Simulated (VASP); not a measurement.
# MoSeS (v_f.b) in VASP: single point with PBEsol+D3(BJ)

Aim: the single point of MoSeS (v_f.b) with PBEsol+D3(BJ).

Program: VASP 6.6.1. These are calculated values, not measurements. Logs are shortened: lines on timing, memory, paths and dates and some standing lists are left out, and cuts for length are marked.

## (1) The cell of the first run

The cell holds a slab with vacuum, 3 atoms: a = 3.150 Å, b = 3.150 Å, c = 24.540 Å, α = 90.00°, β = 90.00°, γ = 120.00°.

## (2) Single point, PBEsol+D3(BJ)

INCAR

```
SYSTEM = MoSeS
ALGO = Normal
DIPOL = 0.5 0.5 0.624
EDIFF = 1E-6
ENCUT = 400
GGA = PS
GGA_COMPAT = .FALSE.
IDIPOL = 3
ISIF = 2
ISMEAR = 0
IVDW = 12
LASPH = .TRUE.
LCHARG = .FALSE.
LDIPOL = .TRUE.
LREAL = .FALSE.
LWAVE = .FALSE.
NBANDS = 20
NELM = 120
NELMDL = -8
PREC = Accurate
SIGMA = 0.04
```

KPOINTS

```
k-points
0
G
  12 12 1
  0 0 0
```

POSCAR

```
MoSeS
1.0
    3.1497301957      0.0000000000      0.0000000000
   -1.5748650979      2.7277463646      0.0000000000
    0.0000000000      0.0000000000     24.5400000000
Se Mo S
1 1 1
Direct
    0.0000000000      0.0000000000      0.5569110021
    0.3333333333      0.6666666667      0.6265528895
    0.0000000000      0.0000000000      0.6893356744
```

Potentials or basis: VASP PAW PBE potentials, release 64 (Se, Mo_sv, S).

Run with:

```sh
> cat potpaw_PBE.64/Se/POTCAR potpaw_PBE.64/Mo_sv/POTCAR potpaw_PBE.64/S/POTCAR > POTCAR
> mpirun -np 1 vasp_std > vasp.out
```

OUTCAR:

```text
SYSTEM = MoSeS
   EDIFF = 1E-6
   ENCUT = 400
   GGA = PS
   ISIF = 2
   ISMEAR = 0
   IVDW = 12
   LASPH = .TRUE.
   LREAL = .FALSE.
   NELM = 120
   NELMDL = -8
   PREC = Accurate
 IVDW          = 12

 ion  position               nearest neighbor table
   1  0.000  0.000  0.557-   2 2.50   2 2.50   2 2.50
   2  0.333  0.667  0.627-   3 2.38   3 2.38   3 2.38   1 2.50   1 2.50   1 2.50
   3  0.000  0.000  0.689-   2 2.38   2 2.38   2 2.38

  LATTYP: Found a hexagonal cell.
 ALAT       =     3.1497301957
 C/A-ratio  =     7.7911435187

  Lattice vectors:

 A1 = (   3.1497301957,   0.0000000000,   0.0000000000)
 A2 = (  -1.5748650979,   2.7277463646,   0.0000000000)
 A3 = (   0.0000000000,   0.0000000000,  24.5400000000)

Analysis of symmetry for initial positions (statically):
=====================================================================
 Subroutine PRICEL returns:
 Original cell was already a primitive cell.

 Routine SETGRP: Setting up the symmetry group for a
 hexagonal supercell.

 Subroutine GETGRP returns: Found  6 space group operations
 (whereof  6 operations were pure point group operations)
 out of a pool of 24 trial point group operations.

The static configuration has the point symmetry C_3v.

Analysis of symmetry for dynamics (positions and initial velocities):
=====================================================================
 Subroutine PRICEL returns:
 Original cell was already a primitive cell.

 Routine SETGRP: Setting up the symmetry group for a
 hexagonal supercell.

 Subroutine GETGRP returns: Found  6 space group operations
 (whereof  6 operations were pure point group operations)
 out of a pool of 24 trial point group operations.

The dynamic configuration has the point symmetry C_3v.

 Subroutine INISYM returns: Found  6 space group operations
 (whereof  6 operations are pure point group operations),
 and found     1 'primitive' translations

----------------------------------------------------------------------------------------

                                     Primitive cell

  volume of cell :     210.8395

  direct lattice vectors                    reciprocal lattice vectors
     3.149730196  0.000000000  0.000000000     0.317487511  0.183301500  0.000000000
    -1.574865098  2.727746365  0.000000000     0.000000000  0.366603000  0.000000000
     0.000000000  0.000000000 24.540000000     0.000000000  0.000000000  0.040749796

  length of vectors
     3.149730196  3.149730196 24.540000000     0.366603000  0.366603000  0.040749796

  position of ions in fractional coordinates (direct lattice)
     0.000000000  0.000000000  0.556911002
     0.333333333  0.666666667  0.626552889
     0.000000000  0.000000000  0.689335674

  ion indices of the primitive-cell ions
   primitive index   ion index
                 1           1
                 2           2
                 3           3

----------------------------------------------------------------------------------------

 KPOINTS: k-points

Automatic generation of k-mesh.
 Grid dimensions read from file:
 generate k-points for:   12   12    1

 Generating k-lattice:

  Cartesian coordinates                     Fractional coordinates (reciprocal lattice)
     0.026457293  0.015275125  0.000000000     0.083333333  0.000000000  0.000000000
     0.000000000  0.030550250  0.000000000     0.000000000  0.083333333  0.000000000
     0.000000000  0.000000000  0.040749796     0.000000000  0.000000000  1.000000000

  Length of vectors
     0.030550250  0.030550250  0.040749796

  Shift w.r.t. Gamma in fractional coordinates (k-lattice)
     0.000000000  0.000000000  0.000000000

 Subroutine IBZKPT returns following result:
 ===========================================

 Found     19 irreducible k-points:

 Following reciprocal coordinates:
            Coordinates               Weight
  0.000000  0.000000  0.000000      1.000000
  0.083333  0.000000  0.000000      6.000000
  0.166667  0.000000  0.000000      6.000000
  0.250000  0.000000  0.000000      6.000000
  0.333333  0.000000  0.000000      6.000000
  0.416667  0.000000  0.000000      6.000000
[... 11 lines left out ...]
  0.333333  0.250000  0.000000     12.000000
  0.333333  0.333333  0.000000      2.000000
   k-points           NKPTS =     19   k-points in BZ     NKDIM =     19   number of bands    NBANDS=     20
   number of dos      NEDOS =    301   number of ions     NIONS =      3
   total plane-waves  NPLWV =  92160
   dimension x,y,z NGX =    24 NGY =   24 NGZ =  160
   dimension x,y,z NGXF=    48 NGYF=   48 NGZF=  320
   ions per type =               1   1   1
   NGX,Y,Z   is equivalent  to a cutoff of  12.67, 12.67, 10.84 a.u.
   NGXF,Y,Z  is equivalent  to a cutoff of  25.33, 25.33, 21.68 a.u.
 SYSTEM =  MoSeS
   PREC   = accura    normal or accurate (medium, high low for compatibility)
   ISTART =      0    job   : 0-new  1-cont  2-samecut
   ICHARG =      2    charge: 1-file 2-atom 10-const
   ISPIN  =      1    spin polarized calculation?
   LNONCOLLINEAR =      F non collinear calculations
   LSORBIT =      F    spin-orbit coupling
   LASPH  =      T    aspherical Exc in radial PAW
   ENCUT  =  400.0 eV  29.40 Ry    5.42 a.u.   5.14  5.14 40.02*2*pi/ulx,y,z
   NELM   =    120;   NELMIN=  2; NELMDL= -8     # of ELM steps
   EDIFF  = 0.1E-05   stopping-criterion for ELM
   LREAL  =      F    real-space projection
   EDIFFG = 0.1E-04   stopping-criterion for IOM
   NSW    =      0    number of steps for IOM
   IBRION =     -1    ionic relax: 0-MD 1-quasi-New 2-CG
   NFREE  =      0    steps in history (QN), initial steepest desc. (CG)
   ISIF   =      2    stress and relaxation
   ISYM   =      2    0-nonsym 1-usesym 2-fastsym
   POTIM  = 0.5000    time-step for ionic-motion
   TEBEG  =    0.0;   TEEND  =   0.0 temperature during run
   PSTRESS=    0.0 pullay stress
   NELECT =      26.0000    total number of electrons
   NUPDOWN=      -1.0000    fix difference up-down
   EMIN   =  10.00;   EMAX   =-10.00  energy-range for DOS
   EFERMI =   0.00;   METHOD = LEGACY
   ISMEAR =     0;   SIGMA  =   0.04  broadening in eV -4-tet -1-fermi 0-gaus
   EFERMI_NEDOS =   21; number of points for ismear=-14 and -15
   IALGO  =     38    algorithm
   IMIX   =      4    mixing-type and parameters
     AMIX     =   0.40;   BMIX     =  1.00
     AMIX_MAG =   1.60;   BMIX_MAG =  1.00
  volume/ion in A,a.u.               =      70.28       474.27
  Fermi-wavevector in a.u.,A,eV,Ry     =   0.814858  1.539859  9.034183  0.663994
  Thomas-Fermi vector in A             =   1.924841
   LORBIT       =      0    0 simple, 1 ext, 2 COOP (PROOUT), +10 PAW based schemes
   GGA     = PS    functional components
   LHFCALC =     F    Hartree Fock is set to
   AEXX    =    0.0000 exact exchange contribution
   IVDW    =    12    specifies the selected vdW correction
   LEPSILON=     F    determine dielectric tensor
   LRPA    =     F    only Hartree local field effects (RPA)
 non-spin polarized calculation
 Gauss-broadening in eV      SIGMA  =   0.04
  energy-cutoff  :      400.00
  volume of cell :      210.84
 maximum number of plane-waves:      3855
 NGX is ok and might be reduce to    24
   NGX = 11   NGY = 11   NGZ = 81

 dipolmoment           0.000000      0.000000     -0.000021 electrons x Angstroem

 number of electron      25.9999999 magnetization

 dipolmoment           0.000000      0.000000      0.033727 electrons x Angstroem

 Free energy of the ion-electron system (eV)
  ---------------------------------------------------
  ext. energy  EPLUGINS =         0.00000000
  ---------------------------------------------------
  free energy    TOTEN  =       -22.45225022 eV

  energy without entropy =      -22.45225022  energy(sigma->0) =      -22.45225022

 E-fermi :  -2.1990     XC(G=0):  -3.2921

 val. band max:       -2.3853090468   @ k =   0.3333   0.3333   0.0000
 cond. band min:      -0.6967147346   @ k =   0.1667   0.1667   0.0000
 fundamental gap:      1.6885943122
 Fermi energy:        -2.1990418751

 k-point     1 :       0.0000    0.0000    0.0000
  band No.  band energies     occupation
      1     -63.0015      2.00000
      2     -37.2599      2.00000
      3     -36.9503      2.00000
      4     -36.9503      2.00000
      5     -16.9510      2.00000
      6     -15.5642      2.00000
[... 12 lines left out ...]
     19       3.2229      0.00000
     20       3.2441      0.00000

 k-point     2 :       0.0833    0.0000    0.0000
  band No.  band energies     occupation
      1     -62.9986      2.00000
      2     -37.2541      2.00000
      3     -36.9792      2.00000
      4     -36.9569      2.00000
      5     -16.8394      2.00000
      6     -15.5072      2.00000
[... 12 lines left out ...]
     19       3.3646      0.00000
     20       3.4166      0.00000

 k-point     3 :       0.1667    0.0000    0.0000
  band No.  band energies     occupation
      1     -62.9905      2.00000
      2     -37.2379      2.00000
      3     -37.0577      2.00000
      4     -36.9746      2.00000
      5     -16.5192      2.00000
      6     -15.3446      2.00000
[... 12 lines left out ...]
     19       3.7804      0.00000
     20       3.8355      0.00000

 k-point     4 :       0.2500    0.0000    0.0000
  band No.  band energies     occupation
      1     -62.9796      2.00000
      2     -37.2159      2.00000
      3     -37.1634      2.00000
      4     -36.9990      2.00000
      5     -16.0367      2.00000
      6     -15.1027      2.00000
[... 12 lines left out ...]
     19       4.4123      0.00000
     20       4.4886      0.00000

 k-point     5 :       0.3333    0.0000    0.0000
  band No.  band energies     occupation
      1     -62.9685      2.00000
      2     -37.2675      2.00000
      3     -37.1936      2.00000
      4     -37.0231      2.00000
      5     -15.4803      2.00000
      6     -14.8297      2.00000
[... 12 lines left out ...]
     19       5.0510      0.00000
     20       5.3411      0.00000

 k-point     6 :       0.4167    0.0000    0.0000
  band No.  band energies     occupation
      1     -62.9605      2.00000
      2     -37.3425      2.00000
      3     -37.1773      2.00000
      4     -37.0406      2.00000
      5     -15.0058      2.00000
      6     -14.5964      2.00000
[... 12 lines left out ...]
     19       5.0794      0.00000
     20       5.3330      0.00000

 k-point     7 :       0.5000    0.0000    0.0000
  band No.  band energies     occupation
      1     -62.9575      2.00000
      2     -37.3697      2.00000
      3     -37.1714      2.00000
      4     -37.0471      2.00000
      5     -14.8168      2.00000
      6     -14.4953      2.00000
[... 12 lines left out ...]
     19       5.3028      0.00000
     20       5.6189      0.00000
[... 162 lines left out ...]
 k-point    15 :       0.3333    0.1667    0.0000
  band No.  band energies     occupation
      1     -62.9575      2.00000
      2     -37.3174      2.00000
      3     -37.1714      2.00000
      4     -37.1018      2.00000
      5     -14.8433      2.00000
      6     -14.4911      2.00000
[... 12 lines left out ...]
     19       5.7792      0.00000
     20       6.3497      0.00000

 k-point    16 :       0.4167    0.1667    0.0000
  band No.  band energies     occupation
      1     -62.9550      2.00000
      2     -37.3354      2.00000
      3     -37.1663      2.00000
      4     -37.1132      2.00000
      5     -14.6801      2.00000
      6     -14.3941      2.00000
[... 12 lines left out ...]
     19       6.3120      0.00000
     20       6.8336      0.00000

 k-point    17 :       0.2500    0.2500    0.0000
  band No.  band energies     occupation
      1     -62.9575      2.00000
      2     -37.2926      2.00000
      3     -37.1714      2.00000
      4     -37.1274      2.00000
      5     -14.8523      2.00000
      6     -14.4892      2.00000
[... 12 lines left out ...]
     19       5.7834      0.00000
     20       6.1467      0.00000

 k-point    18 :       0.3333    0.2500    0.0000
  band No.  band energies     occupation
      1     -62.9535      2.00000
      2     -37.2975      2.00000
      3     -37.1693      2.00000
      4     -37.1633      2.00000
      5     -14.6008      2.00000
      6     -14.3328      2.00000
[... 12 lines left out ...]
     19       5.6487      0.00000
     20       6.7129      0.00000

 k-point    19 :       0.3333    0.3333    0.0000
  band No.  band energies     occupation
      1     -62.9520      2.00000
      2     -37.2656      2.00000
      3     -37.2189      2.00000
      4     -37.1603      2.00000
      5     -14.5131      2.00000
      6     -14.2672      2.00000
[... 12 lines left out ...]
     19       4.7870      0.00000
     20       7.0811      0.00000

------------------------ aborting loop because EDIFF is reached ----------------------------------------

 vacuum level on the upper side and lower side of the slab       (xc-potential included)         0.339        -0.354

 Edisp (eV)   -0.82432

 E8    (eV) :    -0.5520

  FORCE on cell =-STRESS in cart. coord.  units (eV):
  Direction    XX          YY          ZZ          XY          YZ          ZX
  --------------------------------------------------------------------------------------
  -------------------------------------------------------------------------------------
  Total       0.75528     0.75528     0.12779    -0.00000     0.00000     0.00000
  in kB       5.73940     5.73940     0.97112    -0.00000     0.00000     0.00000
  external pressure =        4.15 kB  Pullay stress =        0.00 kB

 VOLUME and BASIS-vectors are now :
 -----------------------------------------------------------------------------
  energy-cutoff  :      400.00
  volume of cell :      210.84
      direct lattice vectors                 reciprocal lattice vectors
     3.149730196  0.000000000  0.000000000     0.317487511  0.183301500  0.000000000
    -1.574865098  2.727746365  0.000000000     0.000000000  0.366603000  0.000000000
     0.000000000  0.000000000 24.540000000     0.000000000  0.000000000  0.040749796

 POSITION                                       TOTAL-FORCE (eV/Angst)
 -----------------------------------------------------------------------------------
      0.00000      0.00000     13.66660        -0.000000     -0.000000     -0.135539
     -0.00000      1.81850     15.37561         0.000000      0.000000      0.126764
      0.00000      0.00000     16.91630        -0.000000     -0.000000      0.008775
 -----------------------------------------------------------------------------------
    total drift:                                0.000000     -0.000000      0.000066

  FREE ENERGIE OF THE ION-ELECTRON SYSTEM (eV)
  ---------------------------------------------------
  free  energy   TOTEN  =       -23.2765691758 eV

  energy  without entropy=      -23.2765691758  energy(sigma->0) =      -23.27656918

 vacuum level on the upper side and lower side of the slab         3.568         2.857
```

Run time: 2.5 min. Hardware: 1 thread of Intel Xeon 8259CL, shared host; peak memory 0.31 GiB.

What came out:

```
Free energy                : -23.2766 eV
Largest force              : 0.136 eV/Å
Band gap on the k mesh     : 1.69 eV, indirect (least direct gap 1.90 eV)
Dispersion energy per atom : -0.275 eV
```

Forces on the atoms (eV/Å):
```
Se   0.000  0.000 -0.136
Mo   0.000  0.000  0.127
S    0.000  0.000  0.009
```

Caveat: the PAW data sets were made with another functional, which shifts forces and pressure a little.
